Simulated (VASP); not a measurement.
# CrO2 (P-3m1) in VASP: single point with PBE

Aim: the single point of CrO2 with PBE.

All numbers are computed with VASP 6.6.1; they aren't measurements. Logs are shortened: lines on timing, memory, paths and dates and some standing lists are left out, and cuts for length are marked.

## Step 1: The cell of the first run

Symmetry: P-3m1, No. 164, trigonal system. Conventional cell: a = 2.894 Å, b = 2.894 Å, c = 5.343 Å, α = 90.00°, β = 90.00°, γ = 120.00°. Within 2.5 Å of Cr (site symmetry -3m) lie 6 O at 1.92 Å. O (site symmetry 3m) has 3 Cr at 1.92 Å and 3 O at 2.53 Å within 2.6 Å.

## Step 2: Single point, PBE

Input file INCAR:

```
PREC = Accurate
ENCUT = 700
EDIFF = 1E-6
ISMEAR = 0
SIGMA = 0.1
LREAL = F
LASPH = T
NELM = 120
ALGO = Normal
ISIF = 2
LWAVE = F
LCHARG = T
GGA = PE
LELF = T
LVHAR = T
NBANDS = 20
GGA_COMPAT = F
```

Input file KPOINTS:

```
Automatic mesh
0
Gamma
  18 18 8
```

Input file POSCAR:

```
CrO2
1.0
    2.8937217999      0.0000000000      0.0000000000
   -1.4468609000      2.5060365902      0.0000000000
    0.0000000000      0.0000000000      5.3431273234
Cr O
1 2
Direct
    0.0000000000      0.0000000000      0.0000000000
    0.3333333333      0.6666666667      0.1774269764
    0.6666666667      0.3333333333      0.8225730236
```

Potentials or basis: VASP PAW PBE potentials, release 64 (Cr_sv, O).

On the command line:

```
cat potpaw_PBE.64/Cr_sv/POTCAR potpaw_PBE.64/O/POTCAR > POTCAR
mpirun -np 1 vasp_std > vasp.out
```

OUTCAR:

```text
PREC = Accurate
   ENCUT = 700
   EDIFF = 1E-6
   ISMEAR = 0
   LREAL = F
   LASPH = T
   NELM = 120
   ISIF = 2
   GGA = PE

 ion  position               nearest neighbor table
   1  0.000  0.000  0.000-   2 1.92   3 1.92   3 1.92   2 1.92   3 1.92   2 1.92
   2  0.333  0.667  0.177-   1 1.92   1 1.92   1 1.92
   3  0.667  0.333  0.823-   1 1.92   1 1.92   1 1.92

  LATTYP: Found a hexagonal cell.
 ALAT       =     2.8937217999
 C/A-ratio  =     1.8464550820

  Lattice vectors:

 A1 = (   2.8937217999,   0.0000000000,   0.0000000000)
 A2 = (  -1.4468609000,   2.5060365902,   0.0000000000)
 A3 = (   0.0000000000,   0.0000000000,   5.3431273234)

Analysis of symmetry for initial positions (statically):
=====================================================================
 Subroutine PRICEL returns:
 Original cell was already a primitive cell.

 Routine SETGRP: Setting up the symmetry group for a
 hexagonal supercell.

 Subroutine GETGRP returns: Found 12 space group operations
 (whereof 12 operations were pure point group operations)
 out of a pool of 24 trial point group operations.

The static configuration has the point symmetry D_3d.

Analysis of symmetry for dynamics (positions and initial velocities):
=====================================================================
 Subroutine PRICEL returns:
 Original cell was already a primitive cell.

 Routine SETGRP: Setting up the symmetry group for a
 hexagonal supercell.

 Subroutine GETGRP returns: Found 12 space group operations
 (whereof 12 operations were pure point group operations)
 out of a pool of 24 trial point group operations.

The dynamic configuration has the point symmetry D_3d.

 Subroutine INISYM returns: Found 12 space group operations
 (whereof 12 operations are pure point group operations),
 and found     1 'primitive' translations

----------------------------------------------------------------------------------------

                                     Primitive cell

  volume of cell :      38.7471

  direct lattice vectors                    reciprocal lattice vectors
     2.893721800  0.000000000  0.000000000     0.345575722  0.199518236  0.000000000
    -1.446860900  2.506036590  0.000000000     0.000000000  0.399036472  0.000000000
     0.000000000  0.000000000  5.343127323     0.000000000  0.000000000  0.187156311

  length of vectors
     2.893721800  2.893721800  5.343127323     0.399036472  0.399036472  0.187156311

  position of ions in fractional coordinates (direct lattice)
     0.000000000  0.000000000  0.000000000
     0.333333333  0.666666667  0.177426976
     0.666666667  0.333333333  0.822573024

  ion indices of the primitive-cell ions
   primitive index   ion index
                 1           1
                 2           2
                 3           3

----------------------------------------------------------------------------------------

 KPOINTS: Automatic mesh

Automatic generation of k-mesh.
 Grid dimensions read from file:
 generate k-points for:   18   18    8

 Generating k-lattice:

  Cartesian coordinates                     Fractional coordinates (reciprocal lattice)
     0.019198651  0.011084346  0.000000000     0.055555556  0.000000000  0.000000000
     0.000000000  0.022168693  0.000000000     0.000000000  0.055555556  0.000000000
     0.000000000  0.000000000  0.023394539     0.000000000  0.000000000  0.125000000

  Length of vectors
     0.022168693  0.022168693  0.023394539

  Shift w.r.t. Gamma in fractional coordinates (k-lattice)
     0.000000000  0.000000000  0.000000000

 Subroutine IBZKPT returns following result:
 ===========================================

 Found    266 irreducible k-points:

 Following reciprocal coordinates:
            Coordinates               Weight
  0.000000  0.000000  0.000000      1.000000
  0.055556 -0.000000  0.000000      6.000000
  0.111111 -0.000000  0.000000      6.000000
  0.166667  0.000000  0.000000      6.000000
  0.222222  0.000000  0.000000      6.000000
  0.277778 -0.000000  0.000000      6.000000
[... 16 lines left out ...]
  0.333333  0.111111  0.000000     12.000000
  0.388889  0.111111  0.000000     12.000000
 [... further k-points ...]
   k-points           NKPTS =    266   k-points in BZ     NKDIM =    266   number of bands    NBANDS=     20
   number of dos      NEDOS =    301   number of ions     NIONS =      3
   total plane-waves  NPLWV =  37632
   dimension x,y,z NGX =    28 NGY =   28 NGZ =   48
   dimension x,y,z NGXF=    56 NGYF=   56 NGZF=   96
   ions per type =               1   2
   NGX,Y,Z   is equivalent  to a cutoff of  16.09, 16.09, 14.93 a.u.
   NGXF,Y,Z  is equivalent  to a cutoff of  32.17, 32.17, 29.87 a.u.
 SYSTEM =  unknown system
   PREC   = accura    normal or accurate (medium, high low for compatibility)
   ISTART =      0    job   : 0-new  1-cont  2-samecut
   ICHARG =      2    charge: 1-file 2-atom 10-const
   ISPIN  =      1    spin polarized calculation?
   LNONCOLLINEAR =      F non collinear calculations
   LSORBIT =      F    spin-orbit coupling
   LASPH  =      T    aspherical Exc in radial PAW
   ENCUT  =  700.0 eV  51.45 Ry    7.17 a.u.   6.24  6.24 11.53*2*pi/ulx,y,z
   NELM   =    120;   NELMIN=  2; NELMDL= -5     # of ELM steps
   EDIFF  = 0.1E-05   stopping-criterion for ELM
   LREAL  =      F    real-space projection
   EDIFFG = 0.1E-04   stopping-criterion for IOM
   NSW    =      0    number of steps for IOM
   IBRION =     -1    ionic relax: 0-MD 1-quasi-New 2-CG
   NFREE  =      0    steps in history (QN), initial steepest desc. (CG)
   ISIF   =      2    stress and relaxation
   ISYM   =      2    0-nonsym 1-usesym 2-fastsym
   POTIM  = 0.5000    time-step for ionic-motion
   TEBEG  =    0.0;   TEEND  =   0.0 temperature during run
   PSTRESS=    0.0 pullay stress
   NELECT =      26.0000    total number of electrons
   NUPDOWN=      -1.0000    fix difference up-down
   EMIN   =  10.00;   EMAX   =-10.00  energy-range for DOS
   EFERMI =   0.00;   METHOD = LEGACY
   ISMEAR =     0;   SIGMA  =   0.10  broadening in eV -4-tet -1-fermi 0-gaus
   EFERMI_NEDOS =   21; number of points for ismear=-14 and -15
   IALGO  =     38    algorithm
   IMIX   =      4    mixing-type and parameters
     AMIX     =   0.40;   BMIX     =  1.00
     AMIX_MAG =   1.60;   BMIX_MAG =  1.00
  volume/ion in A,a.u.               =      12.92        87.16
  Fermi-wavevector in a.u.,A,eV,Ry     =   1.433242  2.708434 27.948832  2.054181
  Thomas-Fermi vector in A             =   2.552781
   LORBIT       =      0    0 simple, 1 ext, 2 COOP (PROOUT), +10 PAW based schemes
   GGA     = PE    functional components
   LHFCALC =     F    Hartree Fock is set to
   AEXX    =    0.0000 exact exchange contribution
   IVDW    =     0    specifies the selected vdW correction
   LEPSILON=     F    determine dielectric tensor
   LRPA    =     F    only Hartree local field effects (RPA)
 non-spin polarized calculation
 Gauss-broadening in eV      SIGMA  =   0.10
  energy-cutoff  :      700.00
  volume of cell :       38.75
 maximum number of plane-waves:      1658
 NGX is ok and might be reduce to    28
   NGX = 13   NGY = 13   NGZ = 23

 number of electron      25.9999993 magnetization

 Free energy of the ion-electron system (eV)
  ---------------------------------------------------
  ext. energy  EPLUGINS =         0.00000000
  ---------------------------------------------------
  free energy    TOTEN  =       -24.17202537 eV

  energy without entropy =      -24.13251636  energy(sigma->0) =      -24.15227087

 E-fermi :   3.5148     XC(G=0):  -9.6741

 val. band max:        3.5131875958   @ k =   0.2222   0.1667   0.1250
 cond. band min:       3.5155190597   @ k =   0.4444   0.0556   0.0000
 fundamental gap:      0.0023314639
 Fermi energy:         3.5147546435

 k-point     1 :       0.0000    0.0000    0.0000
  band No.  band energies     occupation
      1     -69.3762      2.00000
      2     -40.7129      2.00000
      3     -40.7129      2.00000
      4     -40.4148      2.00000
      5     -16.5409      2.00000
      6     -14.4837      2.00000
[... 12 lines left out ...]
     19      13.2213      0.00000
     20      15.4188      0.00000

 k-point     2 :       0.0556   -0.0000    0.0000
  band No.  band energies     occupation
      1     -69.3753      2.00000
      2     -40.7208      2.00000
      3     -40.7146      2.00000
      4     -40.4133      2.00000
      5     -16.5019      2.00000
      6     -14.4976      2.00000
[... 12 lines left out ...]
     19      13.3702      0.00000
     20      15.4783      0.00000

 k-point     3 :       0.1111   -0.0000    0.0000
  band No.  band energies     occupation
      1     -69.3727      2.00000
      2     -40.7439      2.00000
      3     -40.7195      2.00000
      4     -40.4090      2.00000
      5     -16.3885      2.00000
      6     -14.5375      2.00000
[... 12 lines left out ...]
     19      13.7752      0.00000
     20      15.6516      0.00000

 k-point     4 :       0.1667    0.0000    0.0000
  band No.  band energies     occupation
      1     -69.3686      2.00000
      2     -40.7791      2.00000
      3     -40.7270      2.00000
      4     -40.4024      2.00000
      5     -16.2113      2.00000
      6     -14.5984      2.00000
[... 12 lines left out ...]
     19      14.3422      0.00000
     20      15.9199      0.00000

 k-point     5 :       0.2222    0.0000    0.0000
  band No.  band energies     occupation
      1     -69.3636      2.00000
      2     -40.8220      2.00000
      3     -40.7362      2.00000
      4     -40.3943      2.00000
      5     -15.9882      2.00000
      6     -14.6721      2.00000
[... 12 lines left out ...]
     19      14.9715      0.00000
     20      16.2369      0.00000

 k-point     6 :       0.2778   -0.0000    0.0000
  band No.  band energies     occupation
      1     -69.3583      2.00000
      2     -40.8674      2.00000
      3     -40.7460      2.00000
      4     -40.3857      2.00000
      5     -15.7440      2.00000
      6     -14.7481      2.00000
[... 12 lines left out ...]
     19      15.5793      0.00000
     20      16.5014      0.00000

 k-point     7 :       0.3333    0.0000    0.0000
  band No.  band energies     occupation
      1     -69.3534      2.00000
      2     -40.9097      2.00000
      3     -40.7552      2.00000
      4     -40.3776      2.00000
      5     -15.5105      2.00000
      6     -14.8132      2.00000
[... 12 lines left out ...]
     19      16.0914      0.00000
     20      16.5300      0.00000
[... 277 lines left out ...]
 k-point    20 :       0.1667    0.1111    0.0000
  band No.  band energies     occupation
      1     -69.3617      2.00000
      2     -40.8327      2.00000
      3     -40.7458      2.00000
      4     -40.3912      2.00000
      5     -15.8986      2.00000
      6     -14.7013      2.00000
[... 12 lines left out ...]
     19      15.2290      0.00000
     20      16.4000      0.00000

 k-point    21 :       0.2222    0.1111    0.0000
  band No.  band energies     occupation
      1     -69.3567      2.00000
      2     -40.8718      2.00000
      3     -40.7586      2.00000
      4     -40.3831      2.00000
      5     -15.6657      2.00000
      6     -14.7729      2.00000
[... 12 lines left out ...]
     19      15.8096      0.00000
     20      16.6930      0.00000

 k-point    22 :       0.2778    0.1111    0.0000
  band No.  band energies     occupation
      1     -69.3520      2.00000
      2     -40.9082      2.00000
      3     -40.7706      2.00000
      4     -40.3754      2.00000
      5     -15.4429      2.00000
      6     -14.8350      2.00000
[... 12 lines left out ...]
     19      16.3245      0.00000
     20      16.7524      0.00000

 k-point    23 :       0.3333    0.1111    0.0000
  band No.  band energies     occupation
      1     -69.3482      2.00000
      2     -40.9378      2.00000
      3     -40.7804      2.00000
      4     -40.3692      2.00000
      5     -15.2662      2.00000
      6     -14.8732      2.00000
[... 12 lines left out ...]
     19      16.3485      0.00000
     20      16.7618      0.00000

 k-point    24 :       0.3889    0.1111    0.0000
  band No.  band energies     occupation
      1     -69.3457      2.00000
      2     -40.9570      2.00000
      3     -40.7868      2.00000
      4     -40.3652      2.00000
      5     -15.1674      2.00000
      6     -14.8774      2.00000
[... 12 lines left out ...]
     19      15.7014      0.00000
     20      17.0836      0.00000

 [... further k-points ...]

------------------------ aborting loop because EDIFF is reached ----------------------------------------

  FORCE on cell =-STRESS in cart. coord.  units (eV):
  Direction    XX          YY          ZZ          XY          YZ          ZX
  --------------------------------------------------------------------------------------
  -------------------------------------------------------------------------------------
  Total       -1.8355585     -1.8355585      0.3699459      0.0000000     -0.0000000      0.0000000
  in kB      -75.8995342    -75.8995342     15.2970998      0.0000000     -0.0000000      0.0000000
  external PRESSURE =     -45.5006562 kB  Pullay stress =       0.0000000 kB

 VOLUME and BASIS-vectors are now :
 -----------------------------------------------------------------------------
  energy-cutoff  :      700.00
  volume of cell :       38.75
      direct lattice vectors                 reciprocal lattice vectors
     2.893721800  0.000000000  0.000000000     0.345575722  0.199518236  0.000000000
    -1.446860900  2.506036590  0.000000000     0.000000000  0.399036472  0.000000000
     0.000000000  0.000000000  5.343127323     0.000000000  0.000000000  0.187156311

 POSITION                                       TOTAL-FORCE (eV/Angst)
 -----------------------------------------------------------------------------------
      0.00000      0.00000      0.00000         0.000000      0.000000      0.000000
     -0.00000      1.67069      0.94801         0.000000      0.000000      0.244643
      1.44686      0.83535      4.39511        -0.000000      0.000000     -0.244643
 -----------------------------------------------------------------------------------
    total drift:                                0.000000     -0.000000      0.000000

  FREE ENERGIE OF THE ION-ELECTRON SYSTEM (eV)
  ---------------------------------------------------
  free  energy   TOTEN  =       -24.1720253702 eV

  energy  without entropy=      -24.1325163642  energy(sigma->0) =      -24.15227087
```

It took 2.9 min on 1 thread of Intel Xeon Platinum 8559C (Emerald Rapids), shared host; peak memory 0.4 GiB.

Results:

* Free energy: -24.1720 eV
* Pressure: -4.6 GPa
* Largest force: 0.245 eV/Å
* Band gap on the k mesh: zero (bands 13 and 14 overlap by 0.75 eV)

Forces on the atoms (eV/Å):
```
Cr   0.000  0.000  0.000
O    0.000  0.000  0.245
O    0.000  0.000 -0.245
```

Caveat: the stress differs along the axes, from -8 to 2 GPa; the run has no spin polarisation; semilocal functionals often make such compounds metallic where correlation or magnetic order opens a gap, which also shifts bond lengths.
